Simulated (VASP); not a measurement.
# AgI (P6_3mc) in VASP: a series of runs

Aim: see how the results for AgI move with the level of theory and the settings. Levels: LDA, PBE. Tasks: single point.

Program: VASP 6.6.1. These are calculated values, not measurements. Logs are shortened: lines on timing, memory, paths and dates and some standing lists are left out, and cuts for length are marked.

## 1. The cell of the first run

Symmetry: P6_3mc, No. 186, hexagonal system. The conventional cell has a = 4.496 Å, b = 4.496 Å, c = 7.366 Å, α = 90.00°, β = 90.00°, γ = 120.00°. Within 3.6 Å of I (site symmetry 3m) lie 4 Ag at 2.73 to 2.77 Å. Within 3.6 Å of Ag (site symmetry 3m) lie 4 I at 2.73 to 2.77 Å.

## 2. Single point, LDA

INCAR reads:

```
SYSTEM = AgI
ALGO = Normal
EDIFF = 1E-6
ENCUT = 500
GGA = CA
GGA_COMPAT = .FALSE.
ISIF = 2
ISMEAR = -1
LASPH = .TRUE.
LCHARG = .FALSE.
LREAL = .FALSE.
LWAVE = .FALSE.
NBANDS = 26
NELM = 120
PREC = Accurate
SIGMA = 0.05
```

KPOINTS reads:

```
k-points
0
G
  7 7 4
  0 0 0
```

POSCAR reads:

```
AgI
1.0
    4.4963002390      0.0000000000      0.0000000000
   -2.2481501195      3.8939102300      0.0000000000
    0.0000000000      0.0000000000      7.3664875375
I Ag
2 2
Direct
    0.3333333333      0.6666666667      0.5000000000
    0.6666666667      0.3333333333      0.0000000000
    0.3333333333      0.6666666667      0.1300000000
    0.6666666667      0.3333333333      0.6300000000
```

Potentials or basis: VASP PAW LDA potentials, release 64 (I, Ag).

Started as:

```
$ cat potpaw_LDA.64/I/POTCAR potpaw_LDA.64/Ag/POTCAR > POTCAR
$ mpirun -np 1 vasp_std > vasp.out
```

OUTCAR:

```text
SYSTEM = AgI
   EDIFF = 1E-6
   ENCUT = 500
   GGA = CA
   ISIF = 2
   ISMEAR = -1
   LASPH = .TRUE.
   LREAL = .FALSE.
   NELM = 120
   PREC = Accurate

 ion  position               nearest neighbor table
   1  0.333  0.667  0.500-   3 2.73   4 2.77   4 2.77   4 2.77
   2  0.667  0.333  0.000-   4 2.73   3 2.77   3 2.77   3 2.77
   3  0.333  0.667  0.130-   1 2.73   2 2.77   2 2.77   2 2.77
   4  0.667  0.333  0.630-   2 2.73   1 2.77   1 2.77   1 2.77

  LATTYP: Found a hexagonal cell.
 ALAT       =     4.4963002390
 C/A-ratio  =     1.6383442266

  Lattice vectors:

 A1 = (   4.4963002390,   0.0000000000,   0.0000000000)
 A2 = (  -2.2481501195,   3.8939102300,   0.0000000000)
 A3 = (   0.0000000000,   0.0000000000,   7.3664875375)

Analysis of symmetry for initial positions (statically):
=====================================================================
 Subroutine PRICEL returns:
 Original cell was already a primitive cell.

 Routine SETGRP: Setting up the symmetry group for a
 hexagonal supercell.

 Subroutine GETGRP returns: Found 12 space group operations
 (whereof  6 operations were pure point group operations)
 out of a pool of 24 trial point group operations.

The static configuration has the point symmetry C_3v.
 The point group associated with its full space group is C_6v.

Analysis of symmetry for dynamics (positions and initial velocities):
=====================================================================
 Subroutine PRICEL returns:
 Original cell was already a primitive cell.

 Routine SETGRP: Setting up the symmetry group for a
 hexagonal supercell.

 Subroutine GETGRP returns: Found 12 space group operations
 (whereof  6 operations were pure point group operations)
 out of a pool of 24 trial point group operations.

The dynamic configuration has the point symmetry C_3v.
 The point group associated with its full space group is C_6v.

 Subroutine INISYM returns: Found 12 space group operations
 (whereof  6 operations are pure point group operations),
 and found     1 'primitive' translations

----------------------------------------------------------------------------------------

                                     Primitive cell

  volume of cell :     128.9739

  direct lattice vectors                    reciprocal lattice vectors
     4.496300239  0.000000000  0.000000000     0.222405077  0.128405631  0.000000000
    -2.248150119  3.893910230  0.000000000     0.000000000  0.256811262  0.000000000
     0.000000000  0.000000000  7.366487538     0.000000000  0.000000000  0.135749907

  length of vectors
     4.496300239  4.496300239  7.366487538     0.256811262  0.256811262  0.135749907

  position of ions in fractional coordinates (direct lattice)
     0.333333333  0.666666667  0.500000000
     0.666666667  0.333333333  0.000000000
     0.333333333  0.666666667  0.130000000
     0.666666667  0.333333333  0.630000000

  ion indices of the primitive-cell ions
   primitive index   ion index
                 1           1
                 2           2
                 3           3
                 4           4

----------------------------------------------------------------------------------------

 KPOINTS: k-points

Automatic generation of k-mesh.
 Grid dimensions read from file:
 generate k-points for:    7    7    4

 Generating k-lattice:

  Cartesian coordinates                     Fractional coordinates (reciprocal lattice)
     0.031772154  0.018343662  0.000000000     0.142857143  0.000000000  0.000000000
     0.000000000  0.036687323  0.000000000     0.000000000  0.142857143  0.000000000
     0.000000000  0.000000000  0.033937477     0.000000000  0.000000000  0.250000000

  Length of vectors
     0.036687323  0.036687323  0.033937477

  Shift w.r.t. Gamma in fractional coordinates (k-lattice)
     0.000000000  0.000000000  0.000000000

 Subroutine IBZKPT returns following result:
 ===========================================

 Found     24 irreducible k-points:

 Following reciprocal coordinates:
            Coordinates               Weight
  0.000000  0.000000  0.000000      1.000000
  0.142857  0.000000  0.000000      6.000000
  0.285714  0.000000  0.000000      6.000000
  0.428571  0.000000  0.000000      6.000000
  0.142857  0.142857  0.000000      6.000000
  0.285714  0.142857  0.000000     12.000000
[... 16 lines left out ...]
  0.428571  0.142857  0.500000      6.000000
  0.285714  0.285714  0.500000      6.000000
   k-points           NKPTS =     24   k-points in BZ     NKDIM =     24   number of bands    NBANDS=     26
   number of dos      NEDOS =    301   number of ions     NIONS =      4
   total plane-waves  NPLWV =  69984
   dimension x,y,z NGX =    36 NGY =   36 NGZ =   54
   dimension x,y,z NGXF=    72 NGYF=   72 NGZF=  108
   ions per type =               2   2
   NGX,Y,Z   is equivalent  to a cutoff of  13.31, 13.31, 12.19 a.u.
   NGXF,Y,Z  is equivalent  to a cutoff of  26.62, 26.62, 24.37 a.u.
 SYSTEM =  AgI
   PREC   = accura    normal or accurate (medium, high low for compatibility)
   ISTART =      0    job   : 0-new  1-cont  2-samecut
   ICHARG =      2    charge: 1-file 2-atom 10-const
   ISPIN  =      1    spin polarized calculation?
   LNONCOLLINEAR =      F non collinear calculations
   LSORBIT =      F    spin-orbit coupling
   LASPH  =      T    aspherical Exc in radial PAW
   ENCUT  =  500.0 eV  36.75 Ry    6.06 a.u.   8.20  8.20 13.43*2*pi/ulx,y,z
   NELM   =    120;   NELMIN=  2; NELMDL= -5     # of ELM steps
   EDIFF  = 0.1E-05   stopping-criterion for ELM
   LREAL  =      F    real-space projection
   EDIFFG = 0.1E-04   stopping-criterion for IOM
   NSW    =      0    number of steps for IOM
   IBRION =     -1    ionic relax: 0-MD 1-quasi-New 2-CG
   NFREE  =      0    steps in history (QN), initial steepest desc. (CG)
   ISIF   =      2    stress and relaxation
   ISYM   =      2    0-nonsym 1-usesym 2-fastsym
   POTIM  = 0.5000    time-step for ionic-motion
   TEBEG  =    0.0;   TEEND  =   0.0 temperature during run
   PSTRESS=    0.0 pullay stress
   NELECT =      36.0000    total number of electrons
   NUPDOWN=      -1.0000    fix difference up-down
   EMIN   =  10.00;   EMAX   =-10.00  energy-range for DOS
   EFERMI =   0.00;   METHOD = LEGACY
   ISMEAR =    -1;   SIGMA  =   0.05  broadening in eV -4-tet -1-fermi 0-gaus
   EFERMI_NEDOS =   21; number of points for ismear=-14 and -15
   IALGO  =     38    algorithm
   IMIX   =      4    mixing-type and parameters
     AMIX     =   0.40;   BMIX     =  1.00
     AMIX_MAG =   1.60;   BMIX_MAG =  1.00
  volume/ion in A,a.u.               =      32.24       217.59
  Fermi-wavevector in a.u.,A,eV,Ry     =   1.069896  2.021811 15.574297  1.144679
  Thomas-Fermi vector in A             =   2.205590
   LORBIT       =      0    0 simple, 1 ext, 2 COOP (PROOUT), +10 PAW based schemes
   GGA     = CA    functional components
   LHFCALC =     F    Hartree Fock is set to
   AEXX    =    0.0000 exact exchange contribution
   IVDW    =     0    specifies the selected vdW correction
   LEPSILON=     F    determine dielectric tensor
   LRPA    =     F    only Hartree local field effects (RPA)
 non-spin polarized calculation
  energy-cutoff  :      500.00
  volume of cell :      128.97
 maximum number of plane-waves:      3297
 NGX is ok and might be reduce to    36
   NGX = 17   NGY = 17   NGZ = 27

 number of electron      35.9999992 magnetization

 Free energy of the ion-electron system (eV)
  ---------------------------------------------------
  ext. energy  EPLUGINS =         0.00000000
  ---------------------------------------------------
  free energy    TOTEN  =       -12.24234313 eV

  energy without entropy =      -12.24234286  energy(sigma->0) =      -12.24234300

 E-fermi :   4.1995     XC(G=0):  -9.1198

 val. band max:        3.6036075606   @ k =   0.0000   0.0000   0.0000
 cond. band min:       4.7377550606   @ k =   0.0000   0.0000   0.0000
 fundamental gap:      1.1341475001
 Fermi energy:         4.1995100710

 k-point     1 :       0.0000    0.0000    0.0000
  band No.  band energies     occupation
      1      -9.5977      2.00000
      2      -9.2444      2.00000
      3      -1.0611      2.00000
      4      -1.0399      2.00000
      5      -0.9779      2.00000
      6      -0.9779      2.00000
[... 18 lines left out ...]
     25      10.1392      0.00000
     26      10.8738      0.00000

 k-point     2 :       0.1429    0.0000    0.0000
  band No.  band energies     occupation
      1      -9.5423      2.00000
      2      -9.2173      2.00000
      3      -1.0424      2.00000
      4      -1.0222      2.00000
      5      -0.9464      2.00000
      6      -0.9395      2.00000
[... 18 lines left out ...]
     25      10.5018      0.00000
     26      10.5656      0.00000

 k-point     3 :       0.2857    0.0000    0.0000
  band No.  band energies     occupation
      1      -9.4064      2.00000
      2      -9.1619      2.00000
      3      -1.1384      2.00000
      4      -0.9774      2.00000
      5      -0.8827      2.00000
      6      -0.8001      2.00000
[... 18 lines left out ...]
     25      10.8460      0.00000
     26      10.9830      0.00000

 k-point     4 :       0.4286    0.0000    0.0000
  band No.  band energies     occupation
      1      -9.2752      2.00000
      2      -9.1340      2.00000
      3      -1.1552      2.00000
      4      -1.0220      2.00000
      5      -0.8412      2.00000
      6      -0.7165      2.00000
[... 18 lines left out ...]
     25      11.0599      0.00000
     26      12.4359      0.00000

 k-point     5 :       0.1429    0.1429    0.0000
  band No.  band energies     occupation
      1      -9.4463      2.00000
      2      -9.1761      2.00000
      3      -1.0694      2.00000
      4      -0.9740      2.00000
      5      -0.9634      2.00000
      6      -0.8045      2.00000
[... 18 lines left out ...]
     25      10.8320      0.00000
     26      10.9592      0.00000

 k-point     6 :       0.2857    0.1429    0.0000
  band No.  band energies     occupation
      1      -9.3087      2.00000
      2      -9.1370      2.00000
      3      -1.0908      2.00000
      4      -0.9610      2.00000
      5      -0.8872      2.00000
      6      -0.7188      2.00000
[... 427 lines left out ...]
 k-point    21 :       0.1429    0.1429    0.5000
  band No.  band energies     occupation
      1      -9.3127      2.00000
      2      -9.3127      2.00000
      3      -1.2012      2.00000
      4      -1.2012      2.00000
      5      -0.8564      2.00000
      6      -0.8564      2.00000
[... 18 lines left out ...]
     25      10.4318      0.00000
     26      10.4318      0.00000

 k-point    22 :       0.2857    0.1429    0.5000
  band No.  band energies     occupation
      1      -9.2215      2.00000
      2      -9.2215      2.00000
      3      -1.2138      2.00000
      4      -1.2138      2.00000
      5      -0.7914      2.00000
      6      -0.7914      2.00000
[... 18 lines left out ...]
     25      10.6925      0.00000
     26      10.6925      0.00000

 k-point    23 :       0.4286    0.1429    0.5000
  band No.  band energies     occupation
      1      -9.1798      2.00000
      2      -9.1798      2.00000
      3      -1.2130      2.00000
      4      -1.2130      2.00000
      5      -0.7565      2.00000
      6      -0.7565      2.00000
[... 18 lines left out ...]
     25      11.4076      0.00000
     26      11.4076      0.00000

 k-point    24 :       0.2857    0.2857    0.5000
  band No.  band energies     occupation
      1      -9.1700      2.00000
      2      -9.1700      2.00000
      3      -1.1175      2.00000
      4      -1.1175      2.00000
      5      -0.8302      2.00000
      6      -0.8302      2.00000
[... 18 lines left out ...]
     25      11.0677      0.00000
     26      11.0677      0.00000

------------------------ aborting loop because EDIFF is reached ----------------------------------------

  FORCE on cell =-STRESS in cart. coord.  units (eV):
  Direction    XX          YY          ZZ          XY          YZ          ZX
  --------------------------------------------------------------------------------------
  -------------------------------------------------------------------------------------
  Total       -0.4436280     -0.4436280      0.1110204      0.0000000     -0.0000000      0.0000000
  in kB       -5.5109669     -5.5109669      1.3791505      0.0000000     -0.0000000      0.0000000
  external PRESSURE =      -3.2142611 kB  Pullay stress =       0.0000000 kB

 VOLUME and BASIS-vectors are now :
 -----------------------------------------------------------------------------
  energy-cutoff  :      500.00
  volume of cell :      128.97
      direct lattice vectors                 reciprocal lattice vectors
     4.496300239  0.000000000  0.000000000     0.222405077  0.128405631  0.000000000
    -2.248150119  3.893910230  0.000000000     0.000000000  0.256811262  0.000000000
     0.000000000  0.000000000  7.366487538     0.000000000  0.000000000  0.135749907

 POSITION                                       TOTAL-FORCE (eV/Angst)
 -----------------------------------------------------------------------------------
     -0.00000      2.59594      3.68324         0.000000      0.000000      0.099038
      2.24815      1.29797      0.00000         0.000000     -0.000000      0.099038
     -0.00000      2.59594      0.95764         0.000000      0.000000     -0.099038
      2.24815      1.29797      4.64089        -0.000000     -0.000000     -0.099038
 -----------------------------------------------------------------------------------
    total drift:                               -0.000000     -0.000000      0.001423

  FREE ENERGIE OF THE ION-ELECTRON SYSTEM (eV)
  ---------------------------------------------------
  free  energy   TOTEN  =       -12.2423431340 eV

  energy  without entropy=      -12.2423428584  energy(sigma->0) =      -12.24234300
```

Run time: 89 s. Hardware: 1 thread of Intel Xeon 8259CL, shared host; peak memory 0.24 GiB.

What came out:

```yaml
Free_energy: -12.2423 eV
Pressure: -0.3 GPa
Largest_force: 0.099 eV/Å
Band_gap_on_the_k_mesh: 1.13 eV
```

Forces on the atoms (eV/Å):
```
I    0.000  0.000  0.099
I    0.000  0.000  0.099
Ag   0.000  0.000 -0.099
Ag   0.000  0.000 -0.099
```

Stress tensor (GPa, compression positive):
```
-0.55  0.00  0.00
 0.00 -0.55  0.00
 0.00  0.00  0.14
```

Levels at points of the mesh, in eV from the valence-band top:
```tsv
k point	band 16	band 17	band 18	band 19	band 20	band 21
(0.00, 0.00, 0.00)	-0.05	0.00	0.00	1.13	2.47	5.54
(0.00, 0.00, 0.50)	-0.44	-0.44	-0.44	2.51	2.51	5.50
```

Caveat: spin-orbit coupling is left out, which moves the levels of the heavy elements.

## 3. Single point, PBE

This run uses another cell than the first one, of 32.93 Å³/atom.

INCAR reads:

```
ALGO = Normal ; EDIFF = 1E-6
ENCUT = 500 ; GGA = PE
GGA_COMPAT = False ; ISIF = 2
ISMEAR = -1 ; LASPH = True
LCHARG = False ; LREAL = False
LWAVE = False ; NBANDS = 26
NELM = 120 ; PREC = Accurate
SIGMA = 0.05
```

KPOINTS reads:

```
k-points
0
Gamma
  7 7 4
```

POSCAR reads:

```
AgI
1.0
    4.5279653685      0.0000000000      0.0000000000
   -2.2639826842      3.9213330366      0.0000000000
    0.0000000000      0.0000000000      7.4183659196
I Ag
2 2
Direct
    0.3333333333      0.6666666667      0.5000000000
    0.6666666667      0.3333333333      0.0000000000
    0.3333333333      0.6666666667      0.1300000000
    0.6666666667      0.3333333333      0.6300000000
```

Potentials or basis: VASP PAW PBE potentials, release 64 (I, Ag).

Started as:

```
$ cat potpaw_PBE.64/I/POTCAR potpaw_PBE.64/Ag/POTCAR > POTCAR
$ mpirun -np 1 vasp_std > vasp.out
```

OUTCAR:

```text
EDIFF = 1E-6
   ENCUT = 500
   GGA = PE
   ISIF = 2
   ISMEAR = -1
   LASPH = True
   LREAL = False
   NELM = 120
   PREC = Accurate

 ion  position               nearest neighbor table
   1  0.333  0.667  0.500-   3 2.74   4 2.79   4 2.79   4 2.79
   2  0.667  0.333  0.000-   4 2.74   3 2.79   3 2.79   3 2.79
   3  0.333  0.667  0.130-   1 2.74   2 2.79   2 2.79   2 2.79
   4  0.667  0.333  0.630-   2 2.74   1 2.79   1 2.79   1 2.79

  LATTYP: Found a hexagonal cell.
 ALAT       =     4.5279653685
 C/A-ratio  =     1.6383442266

  Lattice vectors:

 A1 = (   4.5279653685,   0.0000000000,   0.0000000000)
 A2 = (  -2.2639826842,   3.9213330366,   0.0000000000)
 A3 = (   0.0000000000,   0.0000000000,   7.4183659196)

Analysis of symmetry for initial positions (statically):
=====================================================================
 Subroutine PRICEL returns:
 Original cell was already a primitive cell.

[... 169 lines left out ...]
  ---------------------------------------------------
  free energy    TOTEN  =        -9.44856583 eV

  energy without entropy =       -9.44856580  energy(sigma->0) =       -9.44856581

 E-fermi :   4.2936     XC(G=0):  -8.6098

 val. band max:        3.5711011942   @ k =   0.0000   0.0000   0.0000
 cond. band min:       4.9545018026   @ k =   0.0000   0.0000   0.0000
 fundamental gap:      1.3834006084
 Fermi energy:         4.2935686925

 k-point     1 :       0.0000    0.0000    0.0000
  band No.  band energies     occupation
      1      -9.4508      2.00000
      2      -9.1213      2.00000
      3      -0.9146      2.00000
      4      -0.8609      2.00000
      5      -0.8353      2.00000
      6      -0.8353      2.00000
[... 685 lines left out ...]
     25      11.1805      0.00000
     26      11.1805      0.00000

------------------------ aborting loop because EDIFF is reached ----------------------------------------

  FORCE on cell =-STRESS in cart. coord.  units (eV):
  Direction    XX          YY          ZZ          XY          YZ          ZX
  --------------------------------------------------------------------------------------
  -------------------------------------------------------------------------------------
  Total        2.5266837      2.5266837      3.2016668      0.0000000      0.0000000      0.0000000
  in kB       30.7338089     30.7338089     38.9440976      0.0000000      0.0000000      0.0000000
  external PRESSURE =      33.4705718 kB  Pullay stress =       0.0000000 kB

 VOLUME and BASIS-vectors are now :
 -----------------------------------------------------------------------------
  energy-cutoff  :      500.00
  volume of cell :      131.72
      direct lattice vectors                 reciprocal lattice vectors
     4.527965369  0.000000000  0.000000000     0.220849746  0.127507660  0.000000000
    -2.263982684  3.921333037  0.000000000     0.000000000  0.255015320  0.000000000
     0.000000000  0.000000000  7.418365920     0.000000000  0.000000000  0.134800576

 POSITION                                       TOTAL-FORCE (eV/Angst)
 -----------------------------------------------------------------------------------
     -0.00000      2.61422      3.70918        -0.000000     -0.000000      0.095400
      2.26398      1.30711      0.00000         0.000000      0.000000      0.095400
     -0.00000      2.61422      0.96439        -0.000000     -0.000000     -0.095400
      2.26398      1.30711      4.67357         0.000000      0.000000     -0.095400
 -----------------------------------------------------------------------------------
    total drift:                               -0.000000     -0.000000      0.000773

  FREE ENERGIE OF THE ION-ELECTRON SYSTEM (eV)
  ---------------------------------------------------
  free  energy   TOTEN  =        -9.4485658272 eV

  energy  without entropy=       -9.4485657988  energy(sigma->0) =       -9.44856581
```

stdout:

```text
POSCAR found type information on POSCAR I Ag
 POSCAR found :  2 types and       4 ions
 scaLAPACK will be used
 LDA part: xc-table for (Slater+PW92), standard interpolation
 POSCAR, INCAR and KPOINTS ok, starting setup
 FFT: planning ... GRIDC
 FFT: planning ... GRID_SOFT
 FFT: planning ... GRID
 WAVECAR not read
 entering main loop
```

Wall time 90 s (1 thread of Intel Xeon 8259CL, shared host); peak memory 0.28 GiB.

What came out:

```yaml
Free_energy: -9.4486 eV
Pressure: 3.3 GPa
Largest_force: 0.095 eV/Å
Band_gap_on_the_k_mesh: 1.38 eV
```

Forces in eV/Å, atoms in the order of the input:
```
I    0.000  0.000  0.095
I    0.000  0.000  0.095
Ag   0.000  0.000 -0.095
Ag   0.000  0.000 -0.095
```

Stress tensor (GPa, compression positive):
```
3.07 0.00 0.00
0.00 3.07 0.00
0.00 0.00 3.89
```

Caveat: the cell stands under pressure; spin-orbit coupling is left out, which moves the levels of the heavy elements.
